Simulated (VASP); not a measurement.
Here is a VASP 6.6.1 calculation.

Contents of INCAR:

```
SYSTEM = Re
PREC = Accurate
ENCUT = 600
EDIFF = 1E-6
ISMEAR = -1
SIGMA = 0.1
LREAL = .FALSE.
LASPH = .TRUE.
NELM = 120
ALGO = Normal
ISIF = 2
LWAVE = .FALSE.
LCHARG = .TRUE.
GGA = PS
LELF = .TRUE.
LVHAR = .TRUE.
NBANDS = 18
GGA_COMPAT = .FALSE.
```

KPOINTS

```
Automatic mesh
0
G
  9 9 13
  0 0 0
```

POSCAR

```
Re
1.0
    3.8803096751      0.0000000000      0.0000000000
   -1.9401548376      3.3604467532      0.0000000000
    0.0000000000      0.0000000000      2.3832518278
Re
3
Direct
    0.0000000000      0.0000000000      0.0000000000
    0.3333333333      0.6666666667      0.5000000000
    0.6666666667      0.3333333333      0.5000000000
```

Potentials or basis: VASP PAW PBE potentials, release 64 (Re).

Command:

```bash
$ cat potpaw_PBE.64/Re/POTCAR > POTCAR
$ mpirun -np 1 vasp_std > vasp.out
```

(1) What does it give for the band gap on the k mesh?

(2) Estimate the pressure.

Results:

(1) zero (an odd number of electrons rules out a gap without spin polarisation).

(2) 288.6 GPa.

Caveat: the cell stands under pressure; the PAW data sets were made with another functional, which shifts forces and pressure a little; spin-orbit coupling is left out, which moves the levels of the heavy elements.

Timing: the PBEsol single point behind this (3 atoms in its input) took 46 s on one MPI rank of Intel Xeon 8481C. The host was shared, so the time is rough.
